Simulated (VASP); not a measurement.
## CoSiGe3: relaxation of cell and atoms with PBE

CoSiGe3:

```
Co Si Ge
1.0
     5.34658    0.00000    0.00000
    -2.67329    4.63027    0.00000
     0.00000    0.00000    4.26497
Co Si Ge
1 1 3
Direct
  0.00000 0.00000 0.00000
  0.00000 0.00000 0.50000
  0.50000 0.00000 0.00000
  0.00000 0.50000 0.00000
  0.50000 0.50000 0.00000
```

The cell was built from a structure type or drawn by symmetry, and may not be a known phase.

* Program: VASP 6.6.1
* Task: relaxation of cell and atoms
* Functional: PBE
* Potentials or basis: VASP PAW PBE potentials, release 64 (Co, Si, Ge_d)
* Cutoff: 600 eV
* k mesh: 6 × 6 × 4
* Occupations: gaussian, width 0.1 eV
* Spin: no spin polarisation
* Dipole correction: no
* Further INCAR settings: ALGO = Normal; EDIFF = 1e-06; IBRION = 2; EDIFFG = -0.04; NSW = 90; ISIF = 3

```json
{
 "Relaxed volume": "21.14 Å³/atom",
 "Relaxed cell": "a = 5.332 Å, b = 5.332 Å, c = 4.292 Å, α = 90.00°, β = 90.00°, γ = 120.00°",
 "Space group after relaxing (to 0.1 Å)": "P6/mmm (No. 191)",
 "Energy gained by relaxing": "0.5 meV/atom",
 "Ionic steps": "2",
 "Pressure after relaxing": "0.0 GPa",
 "Band gap on the k mesh": "zero (an odd number of electrons rules out a gap without spin polarisation)"
}
```

Stress tensor (GPa, compression positive):
```
 0.01  0.00  0.00
 0.00  0.01  0.00
 0.00  0.00 -0.09
```

Step by step:
```tsv
step	energy change (eV)	largest force (eV/Å)	pressure (GPa)	volume (Å³)
1	0.0000	0.0000	0.05	105.58
2	-0.0025	0.0000	-0.03	105.68
```

Final structure:
```
Co Si Ge
1.0
     5.33237    0.00000    0.00000
    -2.66619    4.61797    0.00000
     0.00000    0.00000    4.29165
Co Si Ge
1 1 3
Direct
  0.00000 0.00000 0.00000
  0.00000 0.00000 0.50000
  0.50000 0.00000 0.00000
  0.00000 0.50000 0.00000
  0.50000 0.50000 0.00000
```

Levels at points of the mesh, in eV from the Fermi level:
```tsv
k point	band 25	band 26	band 27	band 28	band 29	band 30	band 31	band 32
(0.00, 0.00, 0.00)	-1.73	-0.85	-0.47	-0.47	1.71	1.95	2.45	2.45
(0.50, 0.00, 0.00)	-0.84	-0.32	-0.11	0.30	0.37	1.96	2.19	2.22
(0.00, 0.00, 0.50)	-2.61	-1.71	-0.41	-0.41	-0.17	0.94	0.94	1.59
(0.50, 0.00, 0.50)	-0.79	-0.78	-0.72	0.55	1.05	1.39	1.86	3.00
```

It took 5.4 min on 1 thread of Intel Xeon 8259CL (shared host), peak memory 0.34 GiB.

Caveat: the k points lie up to 0.37 Å⁻¹ apart in the final cell, too coarse for converged energies and pressures of a metal; the run has no spin polarisation. Spin polarisation is off, so any magnetic state and its effect on volume and gap are missing.
